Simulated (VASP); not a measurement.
## Sb: single point with PBEsol

The system is Sb.

```
CELL_PARAMETERS angstrom
3.06157 0.00000 0.00000
0.00000 3.06157 0.00000
0.00000 0.00000 3.06157
ATOMIC_POSITIONS crystal
Sb 0.00000 0.00000 0.00000
```

This isn't the form of Sb at room conditions, which is rhombohedral.

| Quantity | Value |
| --- | --- |
| Program | VASP 6.6.1 |
| Task | single point |
| Functional | PBEsol |
| Potentials or basis | VASP PAW PBE potentials, release 64 (Sb) |
| Cutoff | 500 eV |
| k mesh | 14 × 14 × 14 |
| Occupations | fermi-dirac, width 0.05 eV |
| Spin | no spin polarisation |
| Dipole correction | no |
| Further INCAR settings | ALGO = Normal; EDIFF = 1e-06; NBANDS = 8 |

The pressure is 0.1 GPa and the band gap on the k mesh is zero (an odd number of electrons rules out a gap without spin polarisation).

Levels at points of the mesh, in eV from the Fermi level:
```tsv
k point	band 1	band 2	band 3	band 4	band 5	band 6	band 7	band 8
(0.00, 0.00, 0.00)	-12.65	3.42	3.42	3.42	7.05	7.05	8.43	18.01
(0.50, 0.00, 0.00)	-10.08	-5.81	5.56	5.56	9.23	10.68	11.55	11.63
(0.50, 0.50, 0.00)	-7.34	-3.66	-3.66	2.03	7.76	13.27	13.42	13.42
(0.50, 0.50, 0.50)	-4.26	-1.63	-1.63	-1.63	4.82	4.82	4.82	6.79
```

Wall time 21 s on 1 thread of Intel Xeon 8259CL, with other jobs on the host, peak memory 0.15 GiB.

Caveat: the PAW data sets were made with another functional, which shifts forces and pressure a little; spin-orbit coupling is left out, which moves the levels of the heavy elements; an odd number of electrons without spin polarisation forces a metal; a magnetic or distorted state may lie lower.
